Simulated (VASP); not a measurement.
Runs of VASP 6.6.1 on AcSb. The structure is that of space group P-6m2 (No. 187), or close to it. The cells are those of the table. 

| task | cell | k mesh | cutoff (eV) | gap on the mesh (eV) | pressure (GPa) |
| --- | --- | --- | --- | --- | --- |
| single point | a = 4.601, b = 4.601, c = 4.491 Å, angles 90.0, 90.0, 120.0°, 2 atoms | 6 × 6 × 4 | 520 | 0.17 | -2.0 |
| single point | a = 4.637, b = 4.637, c = 4.259 Å, angles 90.0, 90.0, 120.0°, 2 atoms | 8 × 8 × 8 | 520 | 0.06 | 0.0 |
| single point | a = 4.680, b = 4.680, c = 4.299 Å, angles 90.0, 90.0, 120.0°, 2 atoms | 6 × 6 × 4 | 520 | (a) | -1.1 |
| relaxation of shape and atoms at fixed volume | relaxed from a = 4.637, b = 4.637, c = 4.259 Å, angles 90.0, 90.0, 120.0°, 2 atoms | 8 × 8 × 8 | 600 | 0.06 | 0.0 |
| relaxation of shape and atoms at fixed volume | relaxed from a = 4.701, b = 4.701, c = 4.260 Å, angles 90.0, 90.0, 120.0°, 2 atoms | 6 × 6 × 4 | 600 | 0.03 | -1.1 |

Alike in all rows: level PBE; potentials or basis VASP PAW PBE potentials, release 64 (Ac, Sb); no spin polarisation; smearing gaussian 0.05 eV.

Task: Fill in the values left out.

Result: (a) 0.04.

Caveats: spin-orbit coupling is left out, which moves the levels of the heavy elements.

A k mesh can miss the band edges, and the runs leave out spin-orbit coupling on Ac, Sb.

Wall-clock times with 2 atoms in the input: PBE single point (3 runs), 18 to 32 s each; PBE cell relaxation (2 runs), 48 to 49 s each. They ran on one MPI rank of Intel Xeon Platinum 8488C (Sapphire Rapids). Launch command: `mpirun -np 1 vasp_std > vasp.out`. This isn't a like-for-like benchmark. The hosts were shared with other jobs.
